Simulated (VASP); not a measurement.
# B5Ru3 (P4/mmm) in VASP: a series of runs

Runs on B5Ru3. Level: PBE. Tasks: single point.

Program: VASP 6.6.1. These are calculated values, not measurements. Logs are shortened: lines on timing, memory, paths and dates and some standing lists are left out, and cuts for length are marked.

## 1. The cell of the first run

Symmetry: P4/mmm, No. 123, tetragonal system. Conventional cell: a = 4.436 Å, b = 4.436 Å, c = 6.378 Å, α = 90.00°, β = 90.00°, γ = 90.00°. B (site symmetry m2m) has 4 B at 1.46 to 2.07 Å within 2.1 Å. B (site symmetry 4/mmm) has 4 B at 1.46 Å and 2 Ru at 2.07 Å within 2.1 Å. Ru (site symmetry 4mm) has 5 B at 2.07 to 2.53 Å and 1 Ru at 2.24 Å within 2.7 Å. Ru (site symmetry 4/mmm) has 12 Ru at 3.33 to 4.44 Å and 24 B at 3.96 to 4.47 Å within 4.5 Å.

The cell was generated, and may not be a known phase.

## 2. Single point, PBE

File INCAR:

```
SYSTEM = B5Ru3
  ALGO = Normal
  EDIFF = 1E-6
  ENCUT = 500
  GGA = PE
  GGA_COMPAT = .FALSE.
  ISIF = 2
  ISMEAR = 0
  LASPH = .TRUE.
  LCHARG = .FALSE.
  LREAL = .FALSE.
  LWAVE = .FALSE.
  NBANDS = 38
  NELM = 120
  PREC = Accurate
  SIGMA = 0.2
```

File KPOINTS:

```
k-points
0
G
  4 4 3
  0 0 0
```

File POSCAR:

```
B5Ru3
1.0
    4.4356988563      0.0000000000      0.0000000000
    0.0000000000      4.4356988563      0.0000000000
    0.0000000000      0.0000000000      6.3778698454
B Ru
5 3
Direct
    0.1697670429      0.5000000000      0.5000000000
    0.8302329571      0.5000000000      0.5000000000
    0.5000000000      0.1697670429      0.5000000000
    0.5000000000      0.8302329571      0.5000000000
    0.5000000000      0.5000000000      0.5000000000
    0.5000000000      0.5000000000      0.1756090768
    0.5000000000      0.5000000000      0.8243909232
    0.0000000000      0.0000000000      0.0000000000
```

Potentials or basis: VASP PAW PBE potentials, release 64 (B, Ru_pv).

Launch:

```sh
cat potpaw_PBE.64/B/POTCAR potpaw_PBE.64/Ru_pv/POTCAR > POTCAR
mpirun -np 1 vasp_std > vasp.out
```

OUTCAR:

```text
SYSTEM = B5Ru3
   EDIFF = 1E-6
   ENCUT = 500
   GGA = PE
   ISIF = 2
   ISMEAR = 0
   LASPH = .TRUE.
   LREAL = .FALSE.
   NELM = 120
   PREC = Accurate

 ion  position               nearest neighbor table
   1  0.170  0.500  0.500-   5 1.46   2 1.51   4 2.07   3 2.07   6 2.53   7 2.53
   2  0.830  0.500  0.500-   5 1.46   1 1.51   4 2.07   3 2.07   6 2.53   7 2.53
   3  0.500  0.170  0.500-   5 1.46   4 1.51   1 2.07   2 2.07   6 2.53   7 2.53
   4  0.500  0.830  0.500-   5 1.46   3 1.51   1 2.07   2 2.07   6 2.53   7 2.53
   5  0.500  0.500  0.500-   1 1.46   2 1.46   3 1.46   4 1.46   6 2.07   7 2.07
   6  0.500  0.500  0.176-   5 2.07   7 2.24   3 2.53   4 2.53   1 2.53   2 2.53   8 3.33   8 3.33
                             8 3.33   8 3.33
   7  0.500  0.500  0.824-   5 2.07   6 2.24   3 2.53   4 2.53   1 2.53   2 2.53   8 3.33   8 3.33
                             8 3.33   8 3.33
   8  0.000  0.000  0.000-   6 3.33   7 3.33   6 3.33   7 3.33   6 3.33   7 3.33   6 3.33   7 3.33

  LATTYP: Found a simple tetragonal cell.
 ALAT       =     4.4356988563
 C/A-ratio  =     1.4378500552

  Lattice vectors:

 A1 = (   4.4356988563,   0.0000000000,   0.0000000000)
 A2 = (   0.0000000000,   4.4356988563,   0.0000000000)
 A3 = (   0.0000000000,   0.0000000000,   6.3778698454)

Analysis of symmetry for initial positions (statically):
=====================================================================
 Subroutine PRICEL returns:
 Original cell was already a primitive cell.

 Routine SETGRP: Setting up the symmetry group for a
 simple tetragonal supercell.

 Subroutine GETGRP returns: Found 16 space group operations
 (whereof 16 operations were pure point group operations)
 out of a pool of 16 trial point group operations.

The static configuration has the point symmetry D_4h.

Analysis of symmetry for dynamics (positions and initial velocities):
=====================================================================
 Subroutine PRICEL returns:
 Original cell was already a primitive cell.

 Routine SETGRP: Setting up the symmetry group for a
 simple tetragonal supercell.

 Subroutine GETGRP returns: Found 16 space group operations
 (whereof 16 operations were pure point group operations)
 out of a pool of 16 trial point group operations.

The dynamic configuration has the point symmetry D_4h.

 Subroutine INISYM returns: Found 16 space group operations
 (whereof 16 operations are pure point group operations),
[... 98 lines left out ...]
   NSW    =      0    number of steps for IOM
   IBRION =     -1    ionic relax: 0-MD 1-quasi-New 2-CG
   NFREE  =      0    steps in history (QN), initial steepest desc. (CG)
   ISIF   =      2    stress and relaxation
   ISYM   =      2    0-nonsym 1-usesym 2-fastsym
   POTIM  = 0.5000    time-step for ionic-motion
   TEBEG  =    0.0;   TEEND  =   0.0 temperature during run
   PSTRESS=    0.0 pullay stress
   NELECT =      57.0000    total number of electrons
   NUPDOWN=      -1.0000    fix difference up-down
   EMIN   =  10.00;   EMAX   =-10.00  energy-range for DOS
   EFERMI =   0.00;   METHOD = LEGACY
   ISMEAR =     0;   SIGMA  =   0.20  broadening in eV -4-tet -1-fermi 0-gaus
   EFERMI_NEDOS =   21; number of points for ismear=-14 and -15
   IALGO  =     38    algorithm
   IMIX   =      4    mixing-type and parameters
     AMIX     =   0.40;   BMIX     =  1.00
     AMIX_MAG =   1.60;   BMIX_MAG =  1.00
  volume/ion in A,a.u.               =      15.69       105.85
  Fermi-wavevector in a.u.,A,eV,Ry     =   1.258442  2.378111 21.547223  1.583676
  Thomas-Fermi vector in A             =   2.392051
   LORBIT       =      0    0 simple, 1 ext, 2 COOP (PROOUT), +10 PAW based schemes
   GGA     = PE    functional components
   LHFCALC =     F    Hartree Fock is set to
   AEXX    =    0.0000 exact exchange contribution
   IVDW    =     0    specifies the selected vdW correction
   LEPSILON=     F    determine dielectric tensor
   LRPA    =     F    only Hartree local field effects (RPA)
 non-spin polarized calculation
 Gauss-broadening in eV      SIGMA  =   0.20
  energy-cutoff  :      500.00
  volume of cell :      125.49
 maximum number of plane-waves:      3208
   NGX = 17   NGY = 17   NGZ = 23

 number of electron      56.9999973 magnetization

 Free energy of the ion-electron system (eV)
  ---------------------------------------------------
  ext. energy  EPLUGINS =         0.00000000
  ---------------------------------------------------
  free energy    TOTEN  =       -47.60788575 eV

  energy without entropy =      -47.35439725  energy(sigma->0) =      -47.48114150

 E-fermi :   3.9727     XC(G=0): -10.0904

 val. band max:        3.9603370544   @ k =   0.5000   0.2500   0.3333
 cond. band min:       3.9766771145   @ k =   0.2500   0.0000   0.3333
 fundamental gap:      0.0163400601
 Fermi energy:         3.9726804198

 k-point     1 :       0.0000    0.0000    0.0000
  band No.  band energies     occupation
      1     -39.7020      2.00000
      2     -38.3938      2.00000
      3     -38.3058      2.00000
      4     -38.3058      2.00000
      5     -38.1371      2.00000
      6     -38.1371      2.00000
[... 481 lines left out ...]
     37       8.1370      0.00000
     38       8.4642      0.00000

------------------------ aborting loop because EDIFF is reached ----------------------------------------

  FORCE on cell =-STRESS in cart. coord.  units (eV):
  Direction    XX          YY          ZZ          XY          YZ          ZX
  --------------------------------------------------------------------------------------
  -------------------------------------------------------------------------------------
  Total       -0.0054613     -0.0054613      0.1825833      0.0000000      0.0000000     -0.0000000
  in kB       -0.0697277     -0.0697277      2.3311587      0.0000000      0.0000000     -0.0000000
  external PRESSURE =       0.7305678 kB  Pullay stress =       0.0000000 kB

 VOLUME and BASIS-vectors are now :
 -----------------------------------------------------------------------------
  energy-cutoff  :      500.00
  volume of cell :      125.49
      direct lattice vectors                 reciprocal lattice vectors
     4.435698856  0.000000000  0.000000000     0.225443618  0.000000000  0.000000000
     0.000000000  4.435698856  0.000000000     0.000000000  0.225443618  0.000000000
     0.000000000  0.000000000  6.377869845     0.000000000  0.000000000  0.156792162

 POSITION                                       TOTAL-FORCE (eV/Angst)
 -----------------------------------------------------------------------------------
      0.75304      2.21785      3.18893        -0.054432     -0.000000      0.000000
      3.68266      2.21785      3.18893         0.054432     -0.000000      0.000000
      2.21785      0.75304      3.18893        -0.000000     -0.054432      0.000000
      2.21785      3.68266      3.18893         0.000000      0.054432      0.000000
      2.21785      2.21785      3.18893         0.000000     -0.000000      0.000000
      2.21785      2.21785      1.12001        -0.000000     -0.000000      0.118563
      2.21785      2.21785      5.25786         0.000000     -0.000000     -0.118563
      0.00000      0.00000      0.00000         0.000000     -0.000000      0.000000
 -----------------------------------------------------------------------------------
    total drift:                                0.000000     -0.000000      0.000000

  FREE ENERGIE OF THE ION-ELECTRON SYSTEM (eV)
  ---------------------------------------------------
  free  energy   TOTEN  =       -47.6078857536 eV

  energy  without entropy=      -47.3543972467  energy(sigma->0) =      -47.48114150
```

OSZICAR:

```text
N       E                     dE             d eps       ncg     rms          rms(c)
DAV:   1     0.472355576191E+03    0.47236E+03   -0.30902E+04  1040   0.137E+03
DAV:   2    -0.363093691523E+02   -0.50866E+03   -0.49211E+03  1014   0.390E+02
DAV:   3    -0.606903313992E+02   -0.24381E+02   -0.22664E+02  1150   0.769E+01
[... 14 lines left out ...]
DAV:  18    -0.476078987610E+02    0.21041E-04   -0.44079E-05  1068   0.242E-02    0.980E-01
DAV:  19    -0.476078947557E+02    0.40053E-05   -0.19969E-06   780   0.763E-03    0.829E-01
DAV:  20    -0.476078884053E+02    0.63503E-05   -0.92663E-06  1070   0.137E-02    0.534E-01
DAV:  21    -0.476078864343E+02    0.19710E-05   -0.34932E-06   812   0.912E-03    0.288E-01
DAV:  22    -0.476078857536E+02    0.68071E-06   -0.69188E-07   590   0.482E-03
   1 F= -.47607886E+02 E0= -.47481142E+02  d E =-.253489E+00
```

Wall time 1.7 min (1 thread of Intel Xeon 8481C, shared host); peak memory 0.22 GiB.

What came out:

- Free energy: -47.6079 eV
- Pressure: 0.1 GPa
- Largest force: 0.119 eV/Å
- Band gap on the k mesh: zero (an odd number of electrons rules out a gap without spin polarisation)

Forces in eV/Å, atoms in the order of the input:
```
B   -0.054  0.000  0.000
B    0.054  0.000  0.000
B    0.000 -0.054  0.000
B    0.000  0.054  0.000
B    0.000  0.000  0.000
Ru   0.000  0.000  0.119
Ru   0.000  0.000 -0.119
Ru   0.000  0.000  0.000
```

Stress tensor (GPa, compression positive):
```
-0.01  0.00  0.00
 0.00 -0.01  0.00
 0.00  0.00  0.23
```

Levels at points of the mesh, in eV from the Fermi level:
| k point | band 25 | band 26 | band 27 | band 28 | band 29 | band 30 | band 31 | band 32 | band 33 | band 34 |
| --- | --- | --- | --- | --- | --- | --- | --- | --- | --- | --- |
| (0.00, 0.00, 0.00) | -1.27 | -0.38 | -0.35 | -0.35 | -0.20 | 0.16 | 0.20 | 1.21 | 1.85 | 1.85 |
| (0.50, 0.00, 0.00) | -0.70 | -0.48 | -0.39 | -0.37 | -0.30 | -0.17 | 0.54 | 0.67 | 0.71 | 1.66 |
| (0.50, 0.50, 0.00) | -0.79 | -0.46 | -0.46 | -0.32 | -0.10 | -0.10 | 0.41 | 2.27 | 2.27 | 2.52 |

Caveat: an odd number of electrons without spin polarisation forces a metal; a magnetic or distorted state may lie lower.

## 3. Single point, PBE

This run uses another cell than the first one, of 8.90 Å³/atom.

File INCAR:

```
  PREC = Accurate
  ENCUT = 500
  EDIFF = 1E-6
  ISMEAR = 0
  SIGMA = 0.2
  LREAL = F
  LASPH = T
  NELM = 120
  ALGO = Normal
  ISIF = 2
  LWAVE = F
  LCHARG = T
  GGA = PE
  LELF = T
  LVHAR = T
  NBANDS = 38
  GGA_COMPAT = F
```

File KPOINTS:

```
regular mesh
0
Gamma
  6 6 2
```

File POSCAR:

```
B5Ru3
1.0
    2.7340931161      0.0000000000      0.0000000000
    0.0000000000      2.7340931161      0.0000000000
    0.0000000000      0.0000000000      9.5225705212
B Ru
5 3
Direct
    0.0000000000      0.0000000000      0.2649508427
    0.0000000000      0.0000000000      0.7350491573
    0.0000000000      0.0000000000      0.0000000000
    0.5000000000      0.5000000000      0.3705070974
    0.5000000000      0.5000000000      0.6294929026
    0.5000000000      0.5000000000      0.1450253228
    0.5000000000      0.5000000000      0.8549746772
    0.0000000000      0.0000000000      0.5000000000
```

Potentials or basis: VASP PAW PBE potentials, release 64 (B, Ru_pv).

Launch:

```sh
cat potpaw_PBE.64/B/POTCAR potpaw_PBE.64/Ru_pv/POTCAR > POTCAR
mpirun -np 1 vasp_std > vasp.out
```

It used 70 s of CPU time on 1 thread of Intel Xeon 8481C (shared host).

It converged, with:

```
Free energy            : -60.5617 eV
Pressure               : 0.3 GPa
Largest force          : 0.030 eV/Å
Band gap on the k mesh : zero (an odd number of electrons rules out a gap without spin polarisation)
```

Forces in eV/Å, atoms in the order of the input:
```
B    0.000  0.000  0.030
B    0.000  0.000 -0.030
B    0.000  0.000  0.000
B    0.000  0.000  0.009
B    0.000  0.000 -0.009
Ru   0.000  0.000  0.011
Ru   0.000  0.000 -0.011
Ru   0.000  0.000  0.000
```

Stress tensor (GPa, compression positive):
```
0.38 0.00 0.00
0.00 0.38 0.00
0.00 0.00 0.24
```

Levels at points of the mesh, in eV from the Fermi level:
```csv
k point,band 26,band 27,band 28,band 29,band 30,band 31,band 32,band 33
"(0.00, 0.00, 0.00)",-0.72,0.11,0.29,0.41,1.29,1.29,1.70,4.75
"(0.50, 0.00, 0.00)",-2.37,-1.03,-0.79,-0.28,2.05,2.08,2.32,4.79
"(0.50, 0.50, 0.00)",0.53,0.53,1.38,1.39,1.77,1.94,1.94,1.98
"(0.00, 0.00, 0.50)",-1.70,0.11,0.29,0.41,1.81,2.57,2.57,2.85
"(0.50, 0.00, 0.50)",-2.31,-1.12,-0.84,-0.17,1.99,2.07,2.37,5.00
"(0.50, 0.50, 0.50)",-1.11,-0.30,1.14,1.77,1.98,2.04,2.53,3.34
```

Caveat: the k points lie up to 0.38 Å⁻¹ apart, too coarse for converged energies and pressures of a metal; an odd number of electrons without spin polarisation forces a metal; a magnetic or distorted state may lie lower.

## 4. Single point, PBE

This run uses another cell than the first one, of 14.13 Å³/atom.

File INCAR:

```
SYSTEM = B5Ru3
PREC = Accurate
ENCUT = 500
EDIFF = 1E-6
ISMEAR = 0
SIGMA = 0.2
LREAL = .FALSE.
LASPH = .TRUE.
NELM = 120
ALGO = Normal
ISIF = 2
LWAVE = .FALSE.
LCHARG = .FALSE.
GGA = PE
NBANDS = 38
GGA_COMPAT = .FALSE.
```

File KPOINTS:

```
Automatic mesh
0
G
  4 4 4
  0 0 0
```

File POSCAR:

```
B5Ru3
1.0
    5.3810329704      0.0000000000      0.0000000000
    0.0000000000      5.3810329704      0.0000000000
    0.0000000000      0.0000000000      3.9033667623
B Ru
5 3
Direct
    0.3554160731      0.0000000000      0.0000000000
    0.6445839269      0.0000000000      0.0000000000
    0.0000000000      0.3554160731      0.0000000000
    0.0000000000      0.6445839269      0.0000000000
    0.5000000000      0.5000000000      0.5000000000
    0.0000000000      0.5000000000      0.5000000000
    0.5000000000      0.0000000000      0.5000000000
    0.0000000000      0.0000000000      0.0000000000
```

Potentials or basis: VASP PAW PBE potentials, release 64 (B, Ru_pv).

Launch:

```sh
cat potpaw_PBE.64/B/POTCAR potpaw_PBE.64/Ru_pv/POTCAR > POTCAR
mpirun -np 1 vasp_std > vasp.out
```

OUTCAR:

```text
SYSTEM = B5Ru3
   PREC = Accurate
   ENCUT = 500
   EDIFF = 1E-6
   ISMEAR = 0
   LREAL = .FALSE.
   LASPH = .TRUE.
   NELM = 120
   ISIF = 2
   GGA = PE

 ion  position               nearest neighbor table
   1  0.355  0.000  0.000-   2 1.56   8 1.91   7 2.10   7 2.10
   2  0.645  0.000  0.000-   1 1.56   8 1.91   7 2.10   7 2.10
   3  0.000  0.355  0.000-   4 1.56   8 1.91   6 2.10   6 2.10
   4  0.000  0.645  0.000-   3 1.56   8 1.91   6 2.10   6 2.10
   5  0.500  0.500  0.500-   6 2.69   7 2.69   7 2.69   6 2.69
   6  0.000  0.500  0.500-   3 2.10   4 2.10   3 2.10   4 2.10   5 2.69   5 2.69   8 3.32   8 3.32
                             8 3.32   8 3.32
   7  0.500  0.000  0.500-   1 2.10   2 2.10   1 2.10   2 2.10   5 2.69   5 2.69   8 3.32   8 3.32
                             8 3.32   8 3.32
   8  0.000  0.000  0.000-   1 1.91   2 1.91   3 1.91   4 1.91   6 3.32   7 3.32   6 3.32   7 3.32
                             6 3.32   6 3.32   7 3.32   7 3.32

  LATTYP: Found a simple tetragonal cell.
 ALAT       =     5.3810329704
 C/A-ratio  =     0.7253935785

  Lattice vectors:

 A1 = (   5.3810329704,   0.0000000000,   0.0000000000)
[... 189 lines left out ...]

 k-point     1 :       0.0000    0.0000    0.0000
  band No.  band energies     occupation
      1     -37.8900      2.00000
      2     -37.8865      2.00000
      3     -37.8491      2.00000
      4     -37.8491      2.00000
      5     -37.4441      2.00000
      6     -37.3154      2.00000
[... 727 lines left out ...]
     37       9.2967      0.00000
     38      10.0777      0.00000

------------------------ aborting loop because EDIFF is reached ----------------------------------------

  FORCE on cell =-STRESS in cart. coord.  units (eV):
  Direction    XX          YY          ZZ          XY          YZ          ZX
  --------------------------------------------------------------------------------------
  -------------------------------------------------------------------------------------
  Total        0.0168109      0.0168109     -0.0548616      0.0000000      0.0000000      0.0000000
  in kB        0.2383035      0.2383035     -0.7776927      0.0000000      0.0000000      0.0000000
  external PRESSURE =      -0.1003619 kB  Pullay stress =       0.0000000 kB

 VOLUME and BASIS-vectors are now :
 -----------------------------------------------------------------------------
  energy-cutoff  :      500.00
  volume of cell :      113.02
      direct lattice vectors                 reciprocal lattice vectors
     5.381032970  0.000000000  0.000000000     0.185837925  0.000000000  0.000000000
     0.000000000  5.381032970  0.000000000     0.000000000  0.185837925  0.000000000
     0.000000000  0.000000000  3.903366762     0.000000000  0.000000000  0.256189095

 POSITION                                       TOTAL-FORCE (eV/Angst)
 -----------------------------------------------------------------------------------
      1.91251      0.00000      0.00000        -0.011074     -0.000000      0.000000
      3.46853      0.00000      0.00000         0.011074     -0.000000     -0.000000
      0.00000      1.91251      0.00000         0.000000     -0.011074     -0.000000
      0.00000      3.46853      0.00000         0.000000      0.011074      0.000000
      2.69052      2.69052      1.95168         0.000000     -0.000000     -0.000000
      0.00000      2.69052      1.95168         0.000000     -0.000000     -0.000000
      2.69052      0.00000      1.95168         0.000000     -0.000000     -0.000000
      0.00000      0.00000      0.00000         0.000000     -0.000000     -0.000000
 -----------------------------------------------------------------------------------
    total drift:                               -0.000000      0.000000     -0.000000

  FREE ENERGIE OF THE ION-ELECTRON SYSTEM (eV)
  ---------------------------------------------------
  free  energy   TOTEN  =       -51.3487851032 eV

  energy  without entropy=      -51.2416049208  energy(sigma->0) =      -51.29519501
```

It took 1.9 min on 1 thread of Intel Xeon (Emerald Rapids), shared host; peak memory 0.22 GiB.

What came out:

- Free energy: -51.3488 eV
- Pressure: 0.0 GPa
- Largest force: 0.011 eV/Å
- Band gap on the k mesh: zero (an odd number of electrons rules out a gap without spin polarisation)

Forces on the atoms (eV/Å):
```
B   -0.011  0.000  0.000
B    0.011  0.000  0.000
B    0.000 -0.011  0.000
B    0.000  0.011  0.000
B    0.000  0.000  0.000
Ru   0.000  0.000  0.000
Ru   0.000  0.000  0.000
Ru   0.000  0.000  0.000
```

Stress tensor (GPa, compression positive):
```
 0.02  0.00  0.00
 0.00  0.02  0.00
 0.00  0.00 -0.08
```

Caveat: the k points lie up to 0.40 Å⁻¹ apart, too coarse for converged energies and pressures of a metal; an odd number of electrons without spin polarisation forces a metal; a magnetic or distorted state may lie lower.

## 5. Summary

| cell | k mesh | gap on the mesh (eV) | pressure (GPa) | largest force (eV/Å) |
| --- | --- | --- | --- | --- |
| a = 4.436, b = 4.436, c = 6.378 Å, 8 atoms, atomic positions A | 4 × 4 × 3 | none | 0.1 | 0.12 |
| a = 2.734, b = 2.734, c = 9.523 Å, 8 atoms, atomic positions B | 6 × 6 × 2 | none | 0.3 | 0.03 |
| a = 5.381, b = 5.381, c = 3.903 Å, 8 atoms, atomic positions C | 4 × 4 × 4 | none | 0.0 | 0.01 |

Alike in all rows: task single point; level PBE; potentials or basis VASP PAW PBE potentials, release 64 (B, Ru_pv); no spin polarisation; cutoff (eV) 500; smearing gaussian 0.2 eV.

Caveats: some runs use coarse meshes; an odd number of electrons without spin polarisation forces a metal; a magnetic or distorted state may lie lower.

Absolute energies hang on the potentials; compare differences alone.

The gap in the log of VASP goes by the Fermi energy; the results here count the filled bands.